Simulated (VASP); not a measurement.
# MnO (Fm-3m) in VASP: single point with PBEsol+U

Aim: the single point of MnO with PBEsol+U.

All numbers are computed with VASP 6.6.1; they aren't measurements. Logs are shortened: lines on timing, memory, paths and dates and some standing lists are left out, and cuts for length are marked.

### Step 1. The cell of the first run

The structure is cubic, space group Fm-3m (No. 225). Conventional cell: a = 4.444 Å, b = 4.444 Å, c = 4.444 Å, α = 90.00°, β = 90.00°, γ = 90.00°. Within 2.9 Å of Mn (site symmetry m-3m) lie 6 O at 2.22 Å. O (site symmetry m-3m) has 6 Mn at 2.22 Å within 2.9 Å.

### Step 2. Single point, PBEsol+U

Contents of INCAR:

```
SYSTEM = MnO
  ALGO = Normal
  EDIFF = 1E-7
  ENCUT = 520
  GGA = PS
  ISIF = 2
  ISMEAR = 0
  LASPH = .True.
  LCHARG = .False.
  LDAU = .True.
  LDAUJ = 0 0
  LDAUL = 2 -1
  LDAUPRINT = 1
  LDAUTYPE = 2
  LDAUU = 1.9 0
  LMAXMIX = 4
  LREAL = .False.
  LWAVE = .False.
  NBANDS = 16
  NELM = 150
  PREC = Accurate
  SIGMA = 0.05
```

Contents of KPOINTS:

```
k-points
0
Gamma
  12 12 12
  0 0 0
```

Contents of POSCAR:

```
MnO
1.0
    0.0000000000      2.2220003343      2.2220003343
    2.2220003343      0.0000000000      2.2220003343
    2.2220003343      2.2220003343      0.0000000000
Mn O
1 1
Direct
    0.0000000000      0.0000000000      0.0000000000
    0.5000000000      0.5000000000      0.5000000000
```

Potentials or basis: VASP PAW PBE potentials, release 64 (Mn_pv, O).

Run with:

```
> cat potpaw_PBE.64/Mn_pv/POTCAR potpaw_PBE.64/O/POTCAR > POTCAR
> mpirun -np 1 vasp_std > vasp.out
```

OUTCAR:

```text
SYSTEM = MnO
   EDIFF = 1E-7
   ENCUT = 520
   GGA = PS
   ISIF = 2
   ISMEAR = 0
   LASPH = .True.
   LREAL = .False.
   NELM = 150
   PREC = Accurate

 ion  position               nearest neighbor table
   1  0.000  0.000  0.000-   2 2.22   2 2.22   2 2.22   2 2.22   2 2.22   2 2.22
   2  0.500  0.500  0.500-   1 2.22   1 2.22   1 2.22   1 2.22   1 2.22   1 2.22

  LATTYP: Found a face centered cubic cell.
 ALAT       =     4.4440006686

  Lattice vectors:

 A1 = (   0.0000000000,   2.2220003343,   2.2220003343)
 A2 = (   2.2220003343,   0.0000000000,   2.2220003343)
 A3 = (   2.2220003343,   2.2220003343,   0.0000000000)

Analysis of symmetry for initial positions (statically):
=====================================================================
 Subroutine PRICEL returns:
 Original cell was already a primitive cell.

 Routine SETGRP: Setting up the symmetry group for a
 face centered cubic supercell.

 Subroutine GETGRP returns: Found 48 space group operations
 (whereof 48 operations were pure point group operations)
 out of a pool of 48 trial point group operations.

The static configuration has the point symmetry O_h .

Analysis of symmetry for dynamics (positions and initial velocities):
=====================================================================
 Subroutine PRICEL returns:
 Original cell was already a primitive cell.

 Routine SETGRP: Setting up the symmetry group for a
 face centered cubic supercell.

 Subroutine GETGRP returns: Found 48 space group operations
 (whereof 48 operations were pure point group operations)
 out of a pool of 48 trial point group operations.

The dynamic configuration has the point symmetry O_h .

 Subroutine INISYM returns: Found 48 space group operations
 (whereof 48 operations are pure point group operations),
 and found     1 'primitive' translations

----------------------------------------------------------------------------------------

                                     Primitive cell

  volume of cell :      21.9413

  direct lattice vectors                    reciprocal lattice vectors
[... 129 lines left out ...]
atom =   1  type =  1  l = 2

 onsite density matrix

spin component  1

  0.7575 -0.0000 -0.0000  0.0000 -0.0000
 -0.0000  0.7575  0.0000  0.0000  0.0000
 -0.0000  0.0000  0.1329 -0.0000  0.0000
  0.0000  0.0000 -0.0000  0.7575 -0.0000
 -0.0000  0.0000  0.0000 -0.0000  0.1329

spin component  2

  0.7575 -0.0000 -0.0000  0.0000 -0.0000
 -0.0000  0.7575  0.0000  0.0000  0.0000
 -0.0000  0.0000  0.1329 -0.0000  0.0000
  0.0000  0.0000 -0.0000  0.7575 -0.0000
 -0.0000  0.0000  0.0000 -0.0000  0.1329

 occupancies and eigenvectors

  o =  0.1329  v =  0.0000  0.0000 -0.0656  0.0000  0.9978  0.0000  0.0000  0.0000  0.0000  0.0000      0.0000  0.0000  0.0000  0.0000  0.0000  0.0000  0.0000  0.0000  0.0000  0.0000
  o =  0.1329  v =  0.0000  0.0000  0.0000  0.0000  0.0000  0.0000  0.0000 -0.0656  0.0000  0.9978      0.0000  0.0000  0.0000  0.0000  0.0000  0.0000  0.0000  0.0000  0.0000  0.0000
  o =  0.1329  v =  0.0000  0.0000  0.0000  0.0000  0.0000  0.0000  0.0000 -0.9978 -0.0000 -0.0656      0.0000  0.0000  0.0000  0.0000  0.0000  0.0000  0.0000  0.0000  0.0000  0.0000
  o =  0.1329  v =  0.0000  0.0000 -0.9978 -0.0000 -0.0656  0.0000  0.0000  0.0000  0.0000  0.0000      0.0000  0.0000  0.0000  0.0000  0.0000  0.0000  0.0000  0.0000  0.0000  0.0000
  o =  0.7575  v =  0.0000 -0.9994 -0.0000  0.0342  0.0000  0.0000  0.0000  0.0000  0.0000  0.0000      0.0000  0.0000  0.0000  0.0000  0.0000  0.0000  0.0000  0.0000  0.0000  0.0000
  o =  0.7575  v =  0.0000  0.0000  0.0000  0.0000  0.0000  0.0000 -0.9994 -0.0000  0.0342  0.0000      0.0000  0.0000  0.0000  0.0000  0.0000  0.0000  0.0000  0.0000  0.0000  0.0000
  o =  0.7575  v =  1.0000  0.0000  0.0000  0.0000  0.0000  0.0000  0.0000  0.0000  0.0000  0.0000      0.0000  0.0000  0.0000  0.0000  0.0000  0.0000  0.0000  0.0000  0.0000  0.0000
  o =  0.7575  v =  0.0000  0.0000  0.0000  0.0000  0.0000  1.0000  0.0000  0.0000  0.0000  0.0000      0.0000  0.0000  0.0000  0.0000  0.0000  0.0000  0.0000  0.0000  0.0000  0.0000
  o =  0.7575  v =  0.0000  0.0342 -0.0000  0.9994 -0.0000  0.0000  0.0000  0.0000  0.0000  0.0000      0.0000  0.0000  0.0000  0.0000  0.0000  0.0000  0.0000  0.0000  0.0000  0.0000
  o =  0.7575  v =  0.0000  0.0000  0.0000  0.0000  0.0000  0.0000  0.0342 -0.0000  0.9994 -0.0000      0.0000  0.0000  0.0000  0.0000  0.0000  0.0000  0.0000  0.0000  0.0000  0.0000

 number of electron      18.9999992 magnetization

 Free energy of the ion-electron system (eV)
  ---------------------------------------------------
  ext. energy  EPLUGINS =         0.00000000
  ---------------------------------------------------
  free energy    TOTEN  =       -13.35609400 eV

  energy without entropy =      -13.34415764  energy(sigma->0) =      -13.35012582

 E-fermi :   6.5091     XC(G=0): -12.2403

 val. band max:        6.5082140656   @ k =   0.5000   0.1667   0.0000
 cond. band min:       6.5092370906   @ k =   0.5000   0.2500   0.0833
 fundamental gap:      0.0010230250
 Fermi energy:         6.5091486162

 k-point     1 :       0.0000    0.0000    0.0000
  band No.  band energies     occupation
      1     -41.1420      2.00000
      2     -41.1420      2.00000
      3     -41.1419      2.00000
      4     -13.0824      2.00000
      5       3.2955      2.00000
      6       3.2955      2.00000
[... 433 lines left out ...]
      3     -41.1534      2.00000
      4     -12.1172      2.00000
      5      -0.4295      2.00000
      6       1.3915      2.00000
[... 8 lines left out ...]
     15      17.9273      0.00000
     16      20.2376      0.00000

 [... further k-points ...]
[... 5 lines left out ...]
  --------------------------------------------------------------------------------------
  -------------------------------------------------------------------------------------
  Total       -5.1860968     -5.1860968     -5.1860968      0.0000000      0.0000000      0.0000000
  in kB     -378.6943699   -378.6943699   -378.6943699      0.0000000      0.0000000      0.0000000
  external PRESSURE =    -378.6943699 kB  Pullay stress =       0.0000000 kB

 VOLUME and BASIS-vectors are now :
 -----------------------------------------------------------------------------
  energy-cutoff  :      520.00
  volume of cell :       21.94
      direct lattice vectors                 reciprocal lattice vectors
     0.000000000  2.222000334  2.222000334    -0.225022468  0.225022468  0.225022468
     2.222000334  0.000000000  2.222000334     0.225022468 -0.225022468  0.225022468
     2.222000334  2.222000334  0.000000000     0.225022468  0.225022468 -0.225022468

 POSITION                                       TOTAL-FORCE (eV/Angst)
 -----------------------------------------------------------------------------------
      0.00000      0.00000      0.00000         0.000000     -0.000000     -0.000000
      2.22200      2.22200      2.22200        -0.000000      0.000000      0.000000
 -----------------------------------------------------------------------------------
    total drift:                                0.000000     -0.000000     -0.000000

  FREE ENERGIE OF THE ION-ELECTRON SYSTEM (eV)
  ---------------------------------------------------
  free  energy   TOTEN  =       -13.3560939951 eV

  energy  without entropy=      -13.3441576373  energy(sigma->0) =      -13.35012582
```

stdout:

```text
POSCAR found type information on POSCAR MnO
 POSCAR found :  2 types and       2 ions
 scaLAPACK will be used
 -----------------------------------------------------------------------------
|                                                                             |
|                                                                             |
|     You enforced a specific xc type in the INCAR file but a different       |
|     I HOPE YOU KNOW WHAT YOU ARE DOING!                                     |
|                                                                             |
 -----------------------------------------------------------------------------

 LDA part: xc-table for (Slater+PW92), standard interpolation
 POSCAR, INCAR and KPOINTS ok, starting setup
 FFT: planning ... GRIDC
 FFT: planning ... GRID_SOFT
 FFT: planning ... GRID
 WAVECAR not read
 entering main loop
```

Wall time 18 s (1 thread of Intel Xeon Platinum 8488C (Sapphire Rapids), shared host); peak memory 0.15 GiB.

What came out:

```yaml
Free_energy: -13.3561 eV
Pressure: -37.9 GPa
Band_gap_on_the_k_mesh: zero (an odd number of electrons rules out a gap without spin polarisation)
```

Levels at points of the mesh, in eV from the Fermi level:
```tsv
k point	band 7	band 8	band 9	band 10	band 11	band 12	band 13	band 14
(0.00, 0.00, 0.00)	-3.21	-1.22	-1.22	-1.22	0.28	0.28	0.74	15.14
(0.50, 0.00, 0.00)	-4.86	-0.20	-0.20	0.01	2.55	2.55	4.68	8.90
(0.50, 0.50, 0.00)	-4.18	-2.36	0.09	0.09	0.78	1.03	6.58	8.80
```

Eigenvalues of the final occupation matrices:
| site | spin | trace | eigenvalues |
| --- | --- | --- | --- |
| site 1 d | 1 | 2.54 | 0.13 0.13 0.76 0.76 0.76 |
| site 1 d | 2 | 2.54 | 0.13 0.13 0.76 0.76 0.76 |

Caveat: the cell stands under tension; the PAW data sets were made with another functional, which shifts forces and pressure a little; an odd number of electrons without spin polarisation forces a metal; a magnetic or distorted state may lie lower; the run has no spin polarisation; U without spin polarisation on a metal has little footing.
